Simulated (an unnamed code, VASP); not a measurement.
# Zn2SnN3: VASP beside the unnamed code

```
Zn Sn N
1.0
     3.16238    0.00000    0.00000
    -1.58119    2.73871    0.00000
     0.00000    0.00000    7.73891
Zn Sn N
2 1 3
Direct
  0.33333 0.66667 0.64980
  0.66667 0.33333 0.35020
  0.00000 0.00000 0.00000
  0.33333 0.66667 0.16135
  0.66667 0.33333 0.83865
  0.00000 0.00000 0.50000
```

Change from the starting cell: species swapped into the Sn2PbSe3 type (P-3m1, No. 164).

Alike in both runs: task relaxation of cell and atoms; functional PBE; k mesh 12 × 12 × 6; occupations gaussian, width 0.1 eV; no spin polarisation.

|  | VASP | unnamed code |
| --- | --- | --- |
| version | VASP 6.6.1 | unnamed code |
| potentials or method | VASP PAW PBE potentials, release 64 (Zn, Sn_d, N) | scalar-relativistic, plane waves, PAW |
| plane-wave cutoff (eV) | 600 | 420 |
| valence electrons in the cell | 53 | 53 |

```tsv
	VASP	unnamed code	unnamed code less VASP
gap on the k mesh at the Fermi level, each at its own relaxed structure (eV)	none	none	-
relaxed volume (Å³/atom)	11.22	11.19	-0.023
relaxed length of the cell vector where the two differ most in proportion (Å)	7.716	7.709	-0.0069
```

A gap of «none» marks a metal or a gap that the smearing closes.

Time and hardware:

- unnamed code: 138 s of wall time on 1 thread of an Intel Xeon at 2.5 GHz (Skylake/Cascade Lake), started by `dft run input.yaml --threads 1 --pin off --max-ram 2560MiB --backend cpu --events-out ev --progress --plain --runs-dir out`.

Each time is that of a single run on a host shared with other jobs, which can slow it. The unnamed code's time covers its whole relaxation, of 6 steps. The unnamed code was a development build.
